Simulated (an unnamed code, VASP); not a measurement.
Two plane-wave programs on O

```
CELL_PARAMETERS angstrom
9.00000 0.00000 0.00000
0.00000 9.50000 0.00000
0.00000 0.00000 10.00000
ATOMIC_POSITIONS crystal
O 0.50000 0.50000 0.43850
O 0.50000 0.50000 0.56150
```

Alike in both runs: task relaxation of the atoms; functional r2SCAN; k mesh 1 × 1 × 1; occupations gaussian, width 0.05 eV; collinear spin.

|  | VASP | unnamed code |
| --- | --- | --- |
| version | VASP 6.6.1 | unnamed code |
| potentials or method | VASP PAW PBE potentials, release 64 (O), cutoff 520 eV | plane waves, PAW |
| valence electrons in the cell | 12 | 12 |

```csv
,VASP,unnamed code,unnamed code less VASP
net moment per atom (μB),1.00,1.00,0.000
size of the moment on the site where the two differ most (μB),0.83,0.57,-0.260
```

VASP's potentials were made for PBE, not for r2SCAN. Site moments also hang on the region over which each program counts them. The unnamed code's warnings: end state compared, stress scf threshold loose.

Noted on VASP's run: the standard files for N, O and F lose accuracy on very short bonds.
